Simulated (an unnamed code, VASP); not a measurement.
Two plane-wave programs on Bi2Se3

```xyz
5
Lattice="1.9650 1.1345 9.2341 -1.9650 1.1345 9.2341 0.0000 -2.2689 9.2341" Properties=species:S:1:pos:R:3 pbc="T T T"
Bi    0.0000    0.0000   16.5510
Bi    0.0000    0.0000   11.1513
Se    0.0000    0.0000   22.0242
Se    0.0000    0.0000    5.6781
Se    0.0000    0.0000    0.0000
```

Change from the starting cell: z stretched by +1 %, ions relaxed.

Alike in both runs: functional PBE; k mesh 14 × 14 × 14; occupations fermi-dirac, width 0.05 eV; no spin polarisation.

The unnamed code relaxed the structure, and its values are those at the end. VASP's run is a single point on that final structure, the one shown.

```csv
,VASP,unnamed code
version,VASP 6.6.1,unnamed code
potentials or method,"VASP PAW PBE potentials, release 64 (Bi_d, Se)","plane-wave PAW, scalar-relativistic"
plane-wave cutoff (eV),520,420
valence electrons in the cell,48,78
```

|  | VASP | unnamed code | unnamed code less VASP |
| --- | --- | --- | --- |
| pressure (GPa) | 11.2 | 11.2 | -0.05 |
| rms of the force components (eV/Å) | 0.006 | 0.002 | -0.0044 |

The functional is the same, so the differences come from potentials, cutoffs and numerics. VASP's potentials hold 48 valence electrons a cell and the unnamed code's 78, so a difference there can come from the potentials and not from the codes. The unnamed code's warnings: stress scf threshold loose.

Neither program's run includes spin-orbit coupling.

How long it took:

|  | unnamed code | VASP |
| --- | --- | --- |
| wall time | 191 s | not given |
| run on | 1 thread | 1 core |
| processor | Intel Xeon 6975P-C (Granite Rapids) | virtual AMD Turin |
| launch command | `dft run input.yaml --threads 1 --pin off --max-ram 3072MiB --backend cpu --events-out ev --progress --plain --runs-dir out` | `mpirun -np 1 vasp_std > vasp.out` |

Each time is that of a single run on a host shared with other jobs, which can slow it. The unnamed code's time covers its whole relaxation, of 5 steps. The unnamed code was a development build.
